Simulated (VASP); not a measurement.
A run of VASP 6.6.1 is set up as follows.

Contents of POSCAR:

```
AlN
1.0
    0.0000000000      2.1822319688      2.1822319688
    2.1822319688      0.0000000000      2.1822319688
    2.1822319688      2.1822319688      0.0000000000
Al N
1 1
Direct
    0.0000000000      0.0000000000      0.0000000000
    0.2500000000      0.2500000000      0.2500000000
```

Contents of INCAR.step1:

```
SYSTEM = AlN
  PREC = Accurate
  ENCUT = 660
  ISMEAR = 0
  SIGMA = 0.02
  LREAL = .False.
  LASPH = .True.
  NELM = 120
  NBANDS = 11
  GGA = PE
  ALGO = Normal
  EDIFF = 1E-5
  LWAVE = .True.
  LCHARG = .False.
  GGA_COMPAT = .False.
```

The input INCAR.step2:

```
SYSTEM = AlN
  PREC = Accurate
  ENCUT = 660
  EDIFF = 1E-6
  ISMEAR = 0
  SIGMA = 0.02
  LREAL = .False.
  LASPH = .True.
  NELM = 120
  ALGO = Normal
  ISIF = 2
  LWAVE = .False.
  LCHARG = .False.
  METAGGA = R2SCAN
  LMIXTAU = .True.
  LUSE_VDW = .True.
  IVDW_NL = 2
  BPARAM = 11.95
  CPARAM = 0.0093
  NBANDS = 11
  ISTART = 1
  GGA_COMPAT = .False.
```

Contents of KPOINTS:

```
regular mesh
0
Gamma
  10 10 10
  0 0 0
```

Potentials or basis: VASP PAW PBE potentials, release 64 (Al, N).

The run is started by

```console
$ cat potpaw_PBE.64/Al/POTCAR potpaw_PBE.64/N/POTCAR > POTCAR
$ cp INCAR.step1 INCAR
$ mpirun -np 1 vasp_std > vasp.out
$ cp INCAR.step2 INCAR
$ mpirun -np 1 vasp_std > vasp.out
```

Question: What does it give for the band gap on the k mesh?

Answer: 3.89 eV (least direct gap 4.88 eV).

Question: Estimate the pressure.

Answer: -0.3 GPa.

Caveat: the PAW data sets were made with another functional, which shifts forces and pressure a little. A k mesh can miss the band edges.

Cost: the VASP run behind this (2 atoms in its input) took 81 s of wall time on one MPI rank of Intel Xeon 8481C. The host was shared with other jobs, which can slow a run.
